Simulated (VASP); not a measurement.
# HC6 in VASP: a series of runs, part 2 of 2

VASP 6.6.1.

### Step 4. Single point, LDA

The input, INCAR:

```
SYSTEM = HC6
PREC     = Accurate       ! precision mode
ENCUT    = 520            ! plane-wave cutoff, eV
EDIFF    = 1E-6           ! SCF threshold, eV
ISMEAR   = 0              ! smearing method
SIGMA    = 0.1            ! smearing width, eV
LREAL    = .FALSE.        ! projectors in reciprocal space
LASPH    = .TRUE.         ! aspherical terms in the spheres
NELM     = 60             ! most SCF steps
ALGO     = Normal         ! electronic algorithm
ISIF     = 2              ! what is computed and relaxed
LWAVE    = .FALSE.        ! write WAVECAR
LCHARG   = .FALSE.        ! write CHGCAR
LDIPOL   = .TRUE.       
IDIPOL   = 3            
DIPOL    = 0.5 0.5 0.299
GGA      = CA             ! functional
NBANDS   = 38             ! bands
```

The input, KPOINTS:

```
regular mesh
0
G
  6 3 1
  0 0 0
```

The input, POSCAR:

```
HC6
1.0
    4.8895256614      0.0000000000      0.0000000000
   -1.2223814153      8.7849592876      0.0000000000
    0.0000000000      0.0000000000     22.7474729025
C H
12 2
Direct
    0.0193612757      0.0774451030      0.1758437088
    0.5193612758      0.0774451030      0.1758437088
    0.2742015947      0.0968063788      0.2059542860
    0.7742015947      0.0968063788      0.2059542860
    0.2838822326      0.1355289303      0.2661754406
    0.7838822326      0.1355289303      0.2661754406
    0.0386279421      0.1545151615      0.2955067254
    0.5386279421      0.1545151615      0.2955067254
    0.0488684834      0.1954807970      0.3583587359
    0.5488684834      0.1954807970      0.3583587359
    0.3031723044      0.2126952264      0.3845470194
    0.8031723044      0.2126952264      0.3845470194
    0.0488684834      0.0694885815      0.4043294366
    0.0488684834      0.3214730126      0.4043294366
```

Potentials or basis: VASP PAW LDA potentials, release 64 (C, H).

Command:

```bash
cat potpaw_LDA.64/C/POTCAR potpaw_LDA.64/H/POTCAR > POTCAR
mpirun -np 1 vasp_std > vasp.out
```

OUTCAR:

```text
SYSTEM = HC6
   PREC = Accurate
   ENCUT = 520
   EDIFF = 1E-6
   ISMEAR = 0
   LREAL = .FALSE.
   LASPH = .TRUE.
   NELM = 60
   ISIF = 2
   GGA = CA

 ion  position               nearest neighbor table
   1  0.019  0.077  0.176-   4 1.41   3 1.41
   2  0.519  0.077  0.176-   4 1.41   3 1.41
   3  0.274  0.097  0.206-   2 1.41   1 1.41   5 1.41
   4  0.774  0.097  0.206-   1 1.41   2 1.41   6 1.41
   5  0.284  0.136  0.266-   8 1.40   7 1.40   3 1.41
   6  0.784  0.136  0.266-   7 1.40   8 1.40   4 1.41
   7  0.039  0.155  0.296-   6 1.40   5 1.40   9 1.47
   8  0.539  0.155  0.296-   5 1.40   6 1.40  10 1.47
   9  0.049  0.195  0.358-  12 1.37  11 1.37   7 1.47
  10  0.549  0.195  0.358-  11 1.37  12 1.37   8 1.47
  11  0.303  0.213  0.385-  10 1.37   9 1.37
  12  0.803  0.213  0.385-   9 1.37  10 1.37
  13  0.049  0.069  0.404-
  14  0.049  0.321  0.404-

  LATTYP: Found a simple monoclinic cell.
 ALAT       =     4.8895256614
 B/A-ratio  =     4.6522862293
 C/A-ratio  =     1.8139991911
 COS(beta)  =    -0.1378170405

  Lattice vectors:

 A1 = (   4.8895256614,   0.0000000000,   0.0000000000)
 A2 = (   0.0000000000,   0.0000000000, -22.7474729025)
 A3 = (  -1.2223814153,   8.7849592876,   0.0000000000)

Analysis of symmetry for initial positions (statically):
=====================================================================
 Subroutine PRICEL returns:
 Original cell was already a primitive cell.

 Routine SETGRP: Setting up the symmetry group for a
 simple monoclinic supercell.

 Subroutine GETGRP returns: Found  1 space group operations
 (whereof  1 operations were pure point group operations)
 out of a pool of  4 trial point group operations.

The static configuration has the point symmetry C_1 .

Analysis of symmetry for dynamics (positions and initial velocities):
=====================================================================
 Subroutine PRICEL returns:
 Original cell was already a primitive cell.

 Routine SETGRP: Setting up the symmetry group for a
 simple monoclinic supercell.

 Subroutine GETGRP returns: Found  1 space group operations
 (whereof  1 operations were pure point group operations)
 out of a pool of  4 trial point group operations.

The dynamic configuration has the point symmetry C_1 .

 Subroutine INISYM returns: Found  1 space group operations
 (whereof  1 operations are pure point group operations),
 and found     1 'primitive' translations

----------------------------------------------------------------------------------------

                                     Primitive cell

  volume of cell :     977.1014

  direct lattice vectors                    reciprocal lattice vectors
     4.889525661  0.000000000  0.000000000     0.204518816  0.028457730  0.000000000
    -1.222381415  8.784959288  0.000000000     0.000000000  0.113830920  0.000000000
     0.000000000  0.000000000 22.747472903     0.000000000  0.000000000  0.043960927

  length of vectors
[... 80 lines left out ...]
   NGXF,Y,Z  is equivalent  to a cutoff of  24.48, 26.24, 26.31 a.u.
 SYSTEM =  HC6
   PREC   = accura    normal or accurate (medium, high low for compatibility)
   ISTART =      0    job   : 0-new  1-cont  2-samecut
   ICHARG =      2    charge: 1-file 2-atom 10-const
   ISPIN  =      1    spin polarized calculation?
   LNONCOLLINEAR =      F non collinear calculations
   LSORBIT =      F    spin-orbit coupling
   LASPH  =      T    aspherical Exc in radial PAW
   ENCUT  =  520.0 eV  38.22 Ry    6.18 a.u.   9.09 16.49 42.30*2*pi/ulx,y,z
   NELM   =     60;   NELMIN=  2; NELMDL= -5     # of ELM steps
   EDIFF  = 0.1E-05   stopping-criterion for ELM
   LREAL  =      F    real-space projection
   EDIFFG = 0.1E-04   stopping-criterion for IOM
   NSW    =      0    number of steps for IOM
   IBRION =     -1    ionic relax: 0-MD 1-quasi-New 2-CG
   NFREE  =      0    steps in history (QN), initial steepest desc. (CG)
   ISIF   =      2    stress and relaxation
   ISYM   =      2    0-nonsym 1-usesym 2-fastsym
   POTIM  = 0.5000    time-step for ionic-motion
   TEBEG  =    0.0;   TEEND  =   0.0 temperature during run
   PSTRESS=    0.0 pullay stress
   NELECT =      50.0000    total number of electrons
   NUPDOWN=      -1.0000    fix difference up-down
   EMIN   =  10.00;   EMAX   =-10.00  energy-range for DOS
   EFERMI =   0.00;   METHOD = LEGACY
   ISMEAR =     0;   SIGMA  =   0.10  broadening in eV -4-tet -1-fermi 0-gaus
   EFERMI_NEDOS =   21; number of points for ismear=-14 and -15
   IALGO  =     38    algorithm
   IMIX   =      4    mixing-type and parameters
     AMIX     =   0.40;   BMIX     =  1.00
     AMIX_MAG =   1.60;   BMIX_MAG =  1.00
  volume/ion in A,a.u.               =      69.79       470.99
  Fermi-wavevector in a.u.,A,eV,Ry     =   0.607787  1.148551  5.026066  0.369405
  Thomas-Fermi vector in A             =   1.662378
   LORBIT       =      0    0 simple, 1 ext, 2 COOP (PROOUT), +10 PAW based schemes
   GGA     = CA    functional components
   LHFCALC =     F    Hartree Fock is set to
   AEXX    =    0.0000 exact exchange contribution
   IVDW    =     0    specifies the selected vdW correction
   LEPSILON=     F    determine dielectric tensor
   LRPA    =     F    only Hartree local field effects (RPA)
 non-spin polarized calculation
 Gauss-broadening in eV      SIGMA  =   0.10
  energy-cutoff  :      520.00
  volume of cell :      977.10
 maximum number of plane-waves:     26378
   NGX = 19   NGY = 33   NGZ = 85

 dipolmoment           0.000000      0.000000      0.205957 electrons x Angstroem

 number of electron      49.9999997 magnetization

 dipolmoment           0.000000      0.000000     -0.122690 electrons x Angstroem

 Free energy of the ion-electron system (eV)
  ---------------------------------------------------
  ext. energy  EPLUGINS =         0.00000000
  ---------------------------------------------------
  free energy    TOTEN  =      -111.91637045 eV

  energy without entropy =     -111.86167923  energy(sigma->0) =     -111.88902484

 E-fermi :  -4.6542     XC(G=0):  -1.9111

 val. band max:       -4.6831561330   @ k =   0.5000   0.3333   0.0000
 cond. band min:      -4.5781755828   @ k =   0.3333   0.0000   0.0000
 fundamental gap:      0.1049805503
 Fermi energy:        -4.6542091092

 k-point     1 :       0.0000    0.0000    0.0000
  band No.  band energies     occupation
      1     -23.4424      2.00000
      2     -22.0035      2.00000
      3     -19.6583      2.00000
      4     -19.1362      2.00000
      5     -19.0109      2.00000
      6     -17.6042      2.00000
[... 389 lines left out ...]
     36       1.4504      0.00000
     37       1.8347      0.00000
 [bands above 37 left out]

------------------------ aborting loop because EDIFF is reached ----------------------------------------

 vacuum level on the upper side and lower side of the slab       (xc-potential included)        -0.299         0.207

  FORCE on cell =-STRESS in cart. coord.  units (eV):
  Direction    XX          YY          ZZ          XY          YZ          ZX
  --------------------------------------------------------------------------------------
  -------------------------------------------------------------------------------------
  Total        1.7572529     -2.4686082      6.9480453     -3.9015437      3.2866228     -0.6673812
  in kB        2.8814110     -4.0478379     11.3928816     -6.3974576      5.3891567     -1.0943215
  external PRESSURE =       3.4088182 kB  Pullay stress =       0.0000000 kB

 VOLUME and BASIS-vectors are now :
 -----------------------------------------------------------------------------
  energy-cutoff  :      520.00
  volume of cell :      977.10
      direct lattice vectors                 reciprocal lattice vectors
     4.889525661  0.000000000  0.000000000     0.204518816  0.028457730  0.000000000
    -1.222381415  8.784959288  0.000000000     0.000000000  0.113830920  0.000000000
     0.000000000  0.000000000 22.747472903     0.000000000  0.000000000  0.043960927

 POSITION                                       TOTAL-FORCE (eV/Angst)
 -----------------------------------------------------------------------------------
     -0.00000      0.68035      4.00000         0.100865      0.542874      2.146492
      2.44476      0.68035      4.00000        -0.049151      0.549552      2.047886
      1.22238      0.85044      4.68494        -0.013597     -0.846197     -3.570601
      3.66714      0.85044      4.68494        -0.038672     -1.054404     -3.788734
      1.22238      1.19062      6.05482        -0.062742      0.291453      1.322051
      3.66714      1.19062      6.05482         0.118891      0.425719      1.398644
     -0.00000      1.35741      6.72203         0.022589     -0.023807     -0.430539
      2.44476      1.35741      6.72203        -0.061489      0.023402      0.461957
     -0.00001      1.71729      8.15176        -0.014693     -3.277924     -5.074230
      2.44475      1.71729      8.15176         0.303101     -0.312656     -1.310519
      1.22237      1.86852      8.74747        -0.253931     -0.316019      2.835167
      3.66714      1.86852      8.74747         0.815357      2.773081      2.455690
      0.15400      0.61045      9.19747         1.356128      1.920396     -0.095614
     -0.15402      2.82413      9.19747        -2.222657     -0.695470      1.602349
 -----------------------------------------------------------------------------------
    total drift:                                0.000516      0.000447     -0.000252

  FREE ENERGIE OF THE ION-ELECTRON SYSTEM (eV)
  ---------------------------------------------------
  free  energy   TOTEN  =      -111.9163704523 eV

  energy  without entropy=     -111.8616792263  energy(sigma->0) =     -111.88902484

 vacuum level on the upper side and lower side of the slab         1.003         1.519
```

Wall time 8.4 min (1 thread of Intel Xeon 6975P-C (Granite Rapids), shared host); peak memory 0.78 GiB.

What came out:

```yaml
Free_energy: -111.9164 eV
Largest_force: 6.041 eV/Å
```

Forces in eV/Å, atoms in the order of the input:
```
C    0.101  0.543  2.146
C   -0.049  0.550  2.048
C   -0.014 -0.846 -3.571
C   -0.039 -1.054 -3.789
C   -0.063  0.291  1.322
C    0.119  0.426  1.399
C    0.023 -0.024 -0.431
C   -0.061  0.023  0.462
C   -0.015 -3.278 -5.074
C    0.303 -0.313 -1.311
C   -0.254 -0.316  2.835
C    0.815  2.773  2.456
H    1.356  1.920 -0.096
H   -2.223 -0.695  1.602
```

### Step 5. Summary

```csv
cell,gap on the mesh (eV),largest force (eV/Å)
"as given, atomic positions A",none,8.33
"as given, atomic positions B",none,5.09
"as given, atomic positions C",-,6.04
```

Alike in all rows: task single point; level LDA; potentials or basis VASP PAW LDA potentials, release 64 (C, H); no spin polarisation; k mesh 6 × 3 × 1; cutoff (eV) 520; smearing gaussian 0.1 eV.

Absolute energies hang on the potentials; compare differences alone.
